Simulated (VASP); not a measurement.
# Si3Sb2Te (P-62m) in VASP: single point with PBE

Aim: the single point of Si3Sb2Te with PBE.

Program: VASP 6.6.1. These are calculated values, not measurements. Logs are shortened: lines on timing, memory, paths and dates and some standing lists are left out, and cuts for length are marked.

## (1) The cell of the first run

It takes space group P-62m (No. 189, hexagonal). Conventional cell: a = 5.235 Å, b = 5.235 Å, c = 8.817 Å, α = 90.00°, β = 90.00°, γ = 120.00°. Si (site symmetry m2m) has 4 Si at 2.71 Å and 4 Sb at 2.72 to 3.42 Å within 3.6 Å. Sb (site symmetry 3m) has 6 Si at 2.72 to 3.42 Å and 1 Te at 2.82 Å and 1 Sb at 3.18 Å within 3.6 Å. Within 3.7 Å of Te (site symmetry -62m) lie 2 Sb at 2.82 Å.

The cell was generated, and may not be a known phase.

## (2) Single point, PBE

INCAR reads:

```
PREC     = Accurate       # precision mode
ENCUT    = 500            # plane-wave cutoff, eV
EDIFF    = 1E-6           # SCF threshold, eV
ISMEAR   = 0              # smearing method
SIGMA    = 0.2            # smearing width, eV
LREAL    = F              # projectors in reciprocal space
LASPH    = T              # aspherical terms in the spheres
NELM     = 120            # most SCF steps
ALGO     = Normal         # electronic algorithm
ISIF     = 2              # what is computed and relaxed
LWAVE    = F              # write WAVECAR
LCHARG   = F              # write CHGCAR
GGA      = PE             # functional
NBANDS   = 23             # bands
GGA_COMPAT= F
```

KPOINTS reads:

```
regular mesh
0
Gamma
  4 4 2
```

POSCAR reads:

```
Si3Sb2Te
1.0
    5.2348380898      0.0000000000      0.0000000000
   -2.6174190449      4.5335027704      0.0000000000
    0.0000000000      0.0000000000      8.8167727218
Si Sb Te
3 2 1
Direct
    0.4210598569      0.0000000000      0.5000000000
    0.0000000000      0.4210598569      0.5000000000
    0.5789401431      0.5789401431      0.5000000000
    0.0000000000      0.0000000000      0.3198281865
    0.0000000000      0.0000000000      0.6801718135
    0.0000000000      0.0000000000      0.0000000000
```

Potentials or basis: VASP PAW PBE potentials, release 64 (Si, Sb, Te).

On the command line:

```sh
$ cat potpaw_PBE.64/Si/POTCAR potpaw_PBE.64/Sb/POTCAR potpaw_PBE.64/Te/POTCAR > POTCAR
$ mpirun -np 1 vasp_std > vasp.out
```

OUTCAR:

```text
PREC = Accurate
   ENCUT = 500
   EDIFF = 1E-6
   ISMEAR = 0
   LREAL = F
   LASPH = T
   NELM = 120
   ISIF = 2
   GGA = PE

 ion  position               nearest neighbor table
   1  0.421  0.000  0.500-   3 2.71   2 2.71   3 2.71   2 2.71   5 2.72   4 2.72   5 3.42   4 3.42

   2  0.000  0.421  0.500-   1 2.71   1 2.71   3 2.71   3 2.71   5 2.72   4 2.72   4 3.42   5 3.42

   3  0.579  0.579  0.500-   1 2.71   1 2.71   2 2.71   2 2.71   4 2.72   5 2.72   4 3.42   5 3.42

   4  0.000  0.000  0.320-   2 2.72   3 2.72   1 2.72   6 2.82   5 3.18   3 3.42   2 3.42   1 3.42

   5  0.000  0.000  0.680-   2 2.72   3 2.72   1 2.72   6 2.82   4 3.18   3 3.42   2 3.42   1 3.42

   6  0.000  0.000  0.000-   4 2.82   5 2.82

  LATTYP: Found a hexagonal cell.
 ALAT       =     5.2348380898
 C/A-ratio  =     1.6842493637

  Lattice vectors:

 A1 = (   5.2348380898,   0.0000000000,   0.0000000000)
 A2 = (  -2.6174190449,   4.5335027704,   0.0000000000)
 A3 = (   0.0000000000,   0.0000000000,   8.8167727218)

Analysis of symmetry for initial positions (statically):
=====================================================================
 Subroutine PRICEL returns:
 Original cell was already a primitive cell.

 Routine SETGRP: Setting up the symmetry group for a
 hexagonal supercell.

 Subroutine GETGRP returns: Found 12 space group operations
 (whereof 12 operations were pure point group operations)
 out of a pool of 24 trial point group operations.

The static configuration has the point symmetry D_3h.

Analysis of symmetry for dynamics (positions and initial velocities):
=====================================================================
 Subroutine PRICEL returns:
 Original cell was already a primitive cell.

 Routine SETGRP: Setting up the symmetry group for a
 hexagonal supercell.

 Subroutine GETGRP returns: Found 12 space group operations
 (whereof 12 operations were pure point group operations)
 out of a pool of 24 trial point group operations.

The dynamic configuration has the point symmetry D_3h.

 Subroutine INISYM returns: Found 12 space group operations
 (whereof 12 operations are pure point group operations),
 and found     1 'primitive' translations

----------------------------------------------------------------------------------------

                                     Primitive cell

  volume of cell :     209.2410

  direct lattice vectors                    reciprocal lattice vectors
     5.234838090  0.000000000  0.000000000     0.191027876  0.110289995  0.000000000
    -2.617419045  4.533502770  0.000000000     0.000000000  0.220579991  0.000000000
     0.000000000  0.000000000  8.816772722     0.000000000  0.000000000  0.113420186

  length of vectors
     5.234838090  5.234838090  8.816772722     0.220579991  0.220579991  0.113420186

  position of ions in fractional coordinates (direct lattice)
     0.421059857  0.000000000  0.500000000
     0.000000000  0.421059857  0.500000000
     0.578940143  0.578940143  0.500000000
     0.000000000  0.000000000  0.319828186
     0.000000000  0.000000000  0.680171814
     0.000000000  0.000000000  0.000000000

  ion indices of the primitive-cell ions
   primitive index   ion index
                 1           1
                 2           2
                 3           3
                 4           4
                 5           5
                 6           6

----------------------------------------------------------------------------------------

 KPOINTS: regular mesh

Automatic generation of k-mesh.
 Grid dimensions read from file:
 generate k-points for:    4    4    2

 Generating k-lattice:

  Cartesian coordinates                     Fractional coordinates (reciprocal lattice)
     0.047756969  0.027572499  0.000000000     0.250000000  0.000000000  0.000000000
     0.000000000  0.055144998  0.000000000     0.000000000  0.250000000  0.000000000
     0.000000000  0.000000000  0.056710093     0.000000000  0.000000000  0.500000000

  Length of vectors
     0.055144998  0.055144998  0.056710093

  Shift w.r.t. Gamma in fractional coordinates (k-lattice)
     0.000000000  0.000000000  0.000000000

 Subroutine IBZKPT returns following result:
 ===========================================

 Found      8 irreducible k-points:

 Following reciprocal coordinates:
            Coordinates               Weight
  0.000000  0.000000  0.000000      1.000000
  0.250000  0.000000  0.000000      6.000000
  0.500000  0.000000  0.000000      3.000000
  0.250000  0.250000  0.000000      6.000000
  0.000000  0.000000  0.500000      1.000000
  0.250000  0.000000  0.500000      6.000000
  0.500000  0.000000  0.500000      3.000000
  0.250000  0.250000  0.500000      6.000000
   k-points           NKPTS =      8   k-points in BZ     NKDIM =      8   number of bands    NBANDS=     23
   number of dos      NEDOS =    301   number of ions     NIONS =      6
   total plane-waves  NPLWV = 102400
   dimension x,y,z NGX =    40 NGY =   40 NGZ =   64
   dimension x,y,z NGXF=    80 NGYF=   80 NGZF=  128
   ions per type =               3   2   1
   NGX,Y,Z   is equivalent  to a cutoff of  12.70, 12.70, 12.07 a.u.
   NGXF,Y,Z  is equivalent  to a cutoff of  25.41, 25.41, 24.14 a.u.
 SYSTEM =  unknown system
   PREC   = accura    normal or accurate (medium, high low for compatibility)
   ISTART =      0    job   : 0-new  1-cont  2-samecut
   ICHARG =      2    charge: 1-file 2-atom 10-const
   ISPIN  =      1    spin polarized calculation?
   LNONCOLLINEAR =      F non collinear calculations
   LSORBIT =      F    spin-orbit coupling
   LASPH  =      T    aspherical Exc in radial PAW
   ENCUT  =  500.0 eV  36.75 Ry    6.06 a.u.   9.54  9.54 16.08*2*pi/ulx,y,z
   NELM   =    120;   NELMIN=  2; NELMDL= -5     # of ELM steps
   EDIFF  = 0.1E-05   stopping-criterion for ELM
   LREAL  =      F    real-space projection
   EDIFFG = 0.1E-04   stopping-criterion for IOM
   NSW    =      0    number of steps for IOM
   IBRION =     -1    ionic relax: 0-MD 1-quasi-New 2-CG
   NFREE  =      0    steps in history (QN), initial steepest desc. (CG)
   ISIF   =      2    stress and relaxation
   ISYM   =      2    0-nonsym 1-usesym 2-fastsym
   POTIM  = 0.5000    time-step for ionic-motion
   TEBEG  =    0.0;   TEEND  =   0.0 temperature during run
   PSTRESS=    0.0 pullay stress
   NELECT =      28.0000    total number of electrons
   NUPDOWN=      -1.0000    fix difference up-down
   EMIN   =  10.00;   EMAX   =-10.00  energy-range for DOS
   EFERMI =   0.00;   METHOD = LEGACY
   ISMEAR =     0;   SIGMA  =   0.20  broadening in eV -4-tet -1-fermi 0-gaus
   EFERMI_NEDOS =   21; number of points for ismear=-14 and -15
   IALGO  =     38    algorithm
   IMIX   =      4    mixing-type and parameters
     AMIX     =   0.40;   BMIX     =  1.00
     AMIX_MAG =   1.60;   BMIX_MAG =  1.00
  volume/ion in A,a.u.               =      34.87       235.34
  Fermi-wavevector in a.u.,A,eV,Ry     =   0.837359  1.582380  9.540008  0.701171
  Thomas-Fermi vector in A             =   1.951236
   LORBIT       =      0    0 simple, 1 ext, 2 COOP (PROOUT), +10 PAW based schemes
   GGA     = PE    functional components
   LHFCALC =     F    Hartree Fock is set to
   AEXX    =    0.0000 exact exchange contribution
   IVDW    =     0    specifies the selected vdW correction
   LEPSILON=     F    determine dielectric tensor
   LRPA    =     F    only Hartree local field effects (RPA)
 non-spin polarized calculation
 Gauss-broadening in eV      SIGMA  =   0.20
  energy-cutoff  :      500.00
  volume of cell :      209.24
 maximum number of plane-waves:      5372
 NGX is ok and might be reduce to    40

 number of electron      28.0000000 magnetization

 Free energy of the ion-electron system (eV)
  ---------------------------------------------------
  ext. energy  EPLUGINS =         0.00000000
  ---------------------------------------------------
  free energy    TOTEN  =       -24.69579399 eV

  energy without entropy =      -24.63314092  energy(sigma->0) =      -24.66446746

 E-fermi :   3.3342     XC(G=0):  -7.7121

 val. band max:        3.2340372455   @ k =   0.5000   0.0000   0.5000
 cond. band min:       3.3626224827   @ k =   0.0000   0.0000   0.5000
 fundamental gap:      0.1285852372
 Fermi energy:         3.3341688806

 k-point     1 :       0.0000    0.0000    0.0000
  band No.  band energies     occupation
      1      -9.2736      2.00000
      2      -7.1382      2.00000
      3      -6.1654      2.00000
      4      -3.5017      2.00000
      5      -2.3206      2.00000
      6      -2.3206      2.00000
[... 15 lines left out ...]
     22       8.0224      0.00000
     23       8.5241      0.00000

 k-point     2 :       0.2500    0.0000    0.0000
  band No.  band energies     occupation
      1      -8.9524      2.00000
      2      -7.0710      2.00000
      3      -6.0536      2.00000
      4      -4.9880      2.00000
      5      -3.3500      2.00000
      6      -2.5843      2.00000
[... 15 lines left out ...]
     22       7.8049      0.00000
     23       8.6285      0.00000

 k-point     3 :       0.5000    0.0000    0.0000
  band No.  band energies     occupation
      1      -8.4812      2.00000
      2      -6.8092      2.00000
      3      -6.3754      2.00000
      4      -5.9309      2.00000
      5      -3.8144      2.00000
      6      -2.9445      2.00000
[... 15 lines left out ...]
     22       7.5377      0.00000
     23       7.5467      0.00000

 k-point     4 :       0.2500    0.2500    0.0000
  band No.  band energies     occupation
      1      -8.5061      2.00000
      2      -6.8781      2.00000
      3      -5.9319      2.00000
      4      -5.8187      2.00000
      5      -5.0995      2.00000
      6      -1.1135      2.00000
[... 15 lines left out ...]
     22       8.1573      0.00000
     23       8.7920      0.00000

 k-point     5 :       0.0000    0.0000    0.5000
  band No.  band energies     occupation
      1      -9.2031      2.00000
      2      -7.6534      2.00000
      3      -4.9273      2.00000
      4      -4.3029      2.00000
      5      -2.3131      2.00000
      6      -2.3131      2.00000
[... 15 lines left out ...]
     22       7.7819      0.00000
     23       7.9992      0.00000

 k-point     6 :       0.2500    0.0000    0.5000
  band No.  band energies     occupation
      1      -8.8525      2.00000
      2      -7.6072      2.00000
      3      -5.2419      2.00000
      4      -4.8021      2.00000
      5      -3.4963      2.00000
      6      -2.8631      2.00000
[... 15 lines left out ...]
     22       7.4644      0.00000
     23       8.3451      0.00000

 k-point     7 :       0.5000    0.0000    0.5000
  band No.  band energies     occupation
      1      -8.2787      2.00000
      2      -7.5600      2.00000
      3      -6.3744      2.00000
      4      -4.6564      2.00000
      5      -3.9797      2.00000
      6      -3.1503      2.00000
[... 15 lines left out ...]
     22       7.5242      0.00000
     23       7.8212      0.00000

 k-point     8 :       0.2500    0.2500    0.5000
  band No.  band energies     occupation
      1      -8.3166      2.00000
      2      -7.5601      2.00000
      3      -5.9323      2.00000
      4      -5.0981      2.00000
      5      -4.6583      2.00000
      6      -2.6107      2.00000
[... 15 lines left out ...]
     22       7.6911      0.00000
     23       8.0923      0.00000

------------------------ aborting loop because EDIFF is reached ----------------------------------------

  FORCE on cell =-STRESS in cart. coord.  units (eV):
  Direction    XX          YY          ZZ          XY          YZ          ZX
  --------------------------------------------------------------------------------------
  -------------------------------------------------------------------------------------
  Total       -0.1906055     -0.1906055      0.5828406      0.0000000      0.0000000      0.0000000
  in kB       -1.4594835     -1.4594835      4.4628631      0.0000000      0.0000000      0.0000000
  external PRESSURE =       0.5146320 kB  Pullay stress =       0.0000000 kB

 VOLUME and BASIS-vectors are now :
 -----------------------------------------------------------------------------
  energy-cutoff  :      500.00
  volume of cell :      209.24
      direct lattice vectors                 reciprocal lattice vectors
     5.234838090  0.000000000  0.000000000     0.191027876  0.110289995  0.000000000
    -2.617419045  4.533502770  0.000000000     0.000000000  0.220579991  0.000000000
     0.000000000  0.000000000  8.816772722     0.000000000  0.000000000  0.113420186

 POSITION                                       TOTAL-FORCE (eV/Angst)
 -----------------------------------------------------------------------------------
      2.20418      0.00000      4.40839         0.038138      0.000000     -0.000000
     -1.10209      1.90888      4.40839        -0.019069      0.033029     -0.000000
      1.51533      2.62463      4.40839        -0.019069     -0.033029     -0.000000
      0.00000      0.00000      2.81985        -0.000000      0.000000     -0.042503
      0.00000      0.00000      5.99692        -0.000000     -0.000000      0.042503
      0.00000      0.00000      0.00000        -0.000000     -0.000000     -0.000000
 -----------------------------------------------------------------------------------
    total drift:                               -0.000000     -0.000000      0.000000

  FREE ENERGIE OF THE ION-ELECTRON SYSTEM (eV)
  ---------------------------------------------------
  free  energy   TOTEN  =       -24.6957939937 eV

  energy  without entropy=      -24.6331409204  energy(sigma->0) =      -24.66446746
```

Wall time 44 s (1 thread of Intel Xeon 8481C, shared host); peak memory 0.33 GiB.

Results:

```
Free energy            : -24.6958 eV
Pressure               : 0.1 GPa
Largest force          : 0.043 eV/Å
Band gap on the k mesh : zero (bands 14 and 15 overlap by 1.25 eV)
```

Forces on the atoms (eV/Å):
```
Si   0.038  0.000  0.000
Si  -0.019  0.033  0.000
Si  -0.019 -0.033  0.000
Sb   0.000  0.000 -0.043
Sb   0.000  0.000  0.043
Te   0.000  0.000  0.000
```

Levels at points of the mesh, in eV from the Fermi level:
```
           k point  band 12  band 13  band 14  band 15  band 16  band 17
(0.00, 0.00, 0.00)    -1.48    -1.48    -0.61    -0.61     0.17     2.00
(0.50, 0.00, 0.00)    -1.05    -0.56     0.10     0.47     0.52     1.07
(0.00, 0.00, 0.50)    -1.83    -1.05     0.03     0.03     1.63     2.12
(0.50, 0.00, 0.50)    -0.39    -0.27    -0.10     0.06     0.75     1.75
```

Caveat: spin-orbit coupling is left out, which moves the levels of the heavy elements.

The gap in the log of VASP goes by the Fermi energy; the results here count the filled bands.